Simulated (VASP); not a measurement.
## Ta3Cd2O8: single point with PBE

Crystal: Ta3Cd2O8.

```
Ta O Cd
1.0
     0.00000    6.12822    0.00000
     6.07113   -3.06411    0.03238
     1.82298    0.00000   -4.95148
Ta O Cd
3 8 2
Direct
  0.28118 0.00000 0.00000
  0.71882 0.00000 0.00000
  0.00000 0.00000 0.50000
  0.09340 0.18680 0.10814
  0.90660 0.81320 0.89186
  0.32271 0.19516 0.61272
  0.12755 0.80484 0.38728
  0.67729 0.80484 0.38728
  0.87245 0.19516 0.61272
  0.61088 0.22175 0.06491
  0.38912 0.77825 0.93509
  0.72439 0.44879 0.32701
  0.27561 0.55121 0.67299
```

```
Program             : VASP 6.6.1
Task                : single point
Functional          : PBE
Potentials or basis : VASP PAW PBE potentials, release 64 (Ta_sv_GW, O, Cd_sv_GW)
Cutoff              : 700 eV
k mesh              : 4 × 4 × 4
Occupations         : methfessel-paxton, width 0.0548 eV
Spin                : no spin polarisation
```

```json
{"Pressure": "-0.1 GPa", "Largest force": "0.065 eV/Å", "Band gap on the k mesh": "zero (an odd number of electrons rules out a gap without spin polarisation)"}
```

Forces in eV/Å, atoms in the order of the input:
```
Ta   0.000 -0.026  0.000
Ta   0.000  0.026  0.000
Ta   0.000  0.000  0.000
O    0.011  0.000  0.033
O   -0.011  0.000 -0.033
O    0.026  0.016  0.025
O   -0.026  0.016 -0.025
O   -0.026 -0.016 -0.025
O    0.026 -0.016  0.025
O    0.062  0.000 -0.020
O   -0.062  0.000  0.020
Cd  -0.004  0.000  0.003
Cd   0.004  0.000 -0.003
```

Stress tensor (GPa, compression positive):
```
-0.11  0.00 -0.04
 0.00 -0.11  0.00
-0.04  0.00  0.00
```

Levels at points of the mesh, in eV from the Fermi level:
| k point | band 60 | band 61 | band 62 | band 63 | band 64 | band 65 | band 66 | band 67 | band 68 | band 69 |
| --- | --- | --- | --- | --- | --- | --- | --- | --- | --- | --- |
| (0.00, 0.00, 0.00) | -3.92 | -3.85 | -3.77 | -0.89 | -0.49 | 0.84 | 1.01 | 1.21 | 1.38 | 1.39 |
| (0.50, 0.00, 0.00) | -3.93 | -3.82 | -3.82 | -0.37 | -0.05 | 1.05 | 1.10 | 1.15 | 1.34 | 1.39 |
| (0.00, 0.50, 0.00) | -3.83 | -3.83 | -3.80 | -0.73 | 0.72 | 0.85 | 1.30 | 1.30 | 1.35 | 1.38 |
| (0.00, 0.00, 0.50) | -3.93 | -3.77 | -3.66 | -0.34 | -0.34 | 0.27 | 1.08 | 1.08 | 1.46 | 1.77 |
| (0.50, 0.00, 0.50) | -3.94 | -3.93 | -3.66 | -0.32 | 0.11 | 0.24 | 0.82 | 1.24 | 1.32 | 1.77 |
| (0.00, 0.50, 0.50) | -4.08 | -4.05 | -3.98 | -0.49 | -0.07 | 0.24 | 0.46 | 0.46 | 1.71 | 2.16 |

It took 14 min on 1 thread of AMD EPYC 9R45 96-Core Processor (Zen 5), on a shared host, peak memory 0.68 GiB.

Caveat: spin-orbit coupling is left out, which moves the levels of the heavy elements; an odd number of electrons without spin polarisation forces a metal; a magnetic or distorted state may lie lower.
